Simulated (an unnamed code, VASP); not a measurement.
# Sc2Ta3O in VASP and in the unnamed code

INCAR

```
PREC = Accurate ; ENCUT = 700
EDIFF = 1E-6 ; ISMEAR = 0
SIGMA = 0.1 ; LREAL = False
LASPH = True ; NELM = 120
ALGO = Normal ; ISIF = 2
LWAVE = False ; LCHARG = False
GGA = PE ; NBANDS = 42
GGA_COMPAT = False
```

The input KPOINTS:

```
Automatic mesh
0
Gamma
  6 6 6
```

The input POSCAR:

```
Sc2Ta3O
1.0
   -2.3217237500      2.3217237500      3.2435747600
    2.3217237500     -2.3217237500      3.2435747600
    2.3217237500      2.3217237500     -3.2435747600
Sc Ta O
2 3 1
Direct
    0.5000000000      0.0000000000      0.5000000000
    0.0000000000      0.5000000000      0.5000000000
    0.2422815700      0.2422815700      0.0000000000
    0.7577184300      0.7577184300      0.0000000000
    0.0000000000      0.0000000000      0.0000000000
    0.5000000000      0.5000000000      0.0000000000
```

Input for the unnamed code:

```yaml
crystal:
  lattice:
    - [-2.32172375, 2.32172375, 3.24357476]
    - [2.32172375, -2.32172375, 3.24357476]
    - [2.32172375, 2.32172375, -3.24357476]
  atoms:
    - { symbol: Sc, position: [0.5, 0.0, 0.5] }
    - { symbol: Sc, position: [0.0, 0.5, 0.5] }
    - { symbol: Ta, position: [0.24228157, 0.24228157, 0.0] }
    - { symbol: Ta, position: [0.75771843, 0.75771843, 0.0] }
    - { symbol: Ta, position: [0.0, 0.0, 0.0] }
    - { symbol: O, position: [0.5, 0.5, 0.0] }
basis:
  ecutwfc: 420
kpoints:
  mp_grid: { grid: [6, 6, 6] }
hamiltonian:
  xc: pbe
scf:
  occupations: { method: gaussian, width: 0.1 }
  lower_state_search: "off"
output:
  forces: true
  stress: true
  eigenvalues: true
```

Alike in both runs: task single point; functional PBE; k mesh 6 × 6 × 6; occupations gaussian, width 0.1 eV; no spin polarisation.

```csv
,VASP,unnamed code
version,VASP 6.6.1,unnamed code
potentials or method,"VASP PAW PBE potentials, release 64 (Sc_sv, Ta_sv_GW, O)","scalar-relativistic, plane waves, PAW"
plane-wave cutoff (eV),700,420
valence electrons in the cell,67,67
```

The unnamed code gave:

* gap on the k mesh at the Fermi level (eV): none
* rms of the force components (eV/Å): 28.851

Q: Which values does VASP return?

A: gap on the k mesh at the Fermi level (eV): none; rms of the force components (eV/Å): 27.897.

Atom by atom the forces differ by 0.954 eV/Å (rms over components). A gap of «none» marks a metal or a gap that the smearing closes. The functional is the same, so the differences come from potentials, cutoffs and numerics.

Neither program's run includes spin-orbit coupling.

Time and hardware:

|  | VASP | unnamed code |
| --- | --- | --- |
| wall time | not given | 7.4 s |
| run on | 1 core | 1 thread |
| processor | Intel Xeon Platinum 8375C (Ice Lake) | Intel Xeon at 2.7 GHz |
| launch command | `mpirun -np 1 vasp_std > vasp.out` | `dft run input.yaml --threads 1 --pin off --max-ram 2560MiB --backend cpu --events-out ev --progress --plain --runs-dir out` |

Each run was timed once on a host shared with other jobs, which can slow it. A run may also have computed things that aren't shown. The unnamed code was a development build.
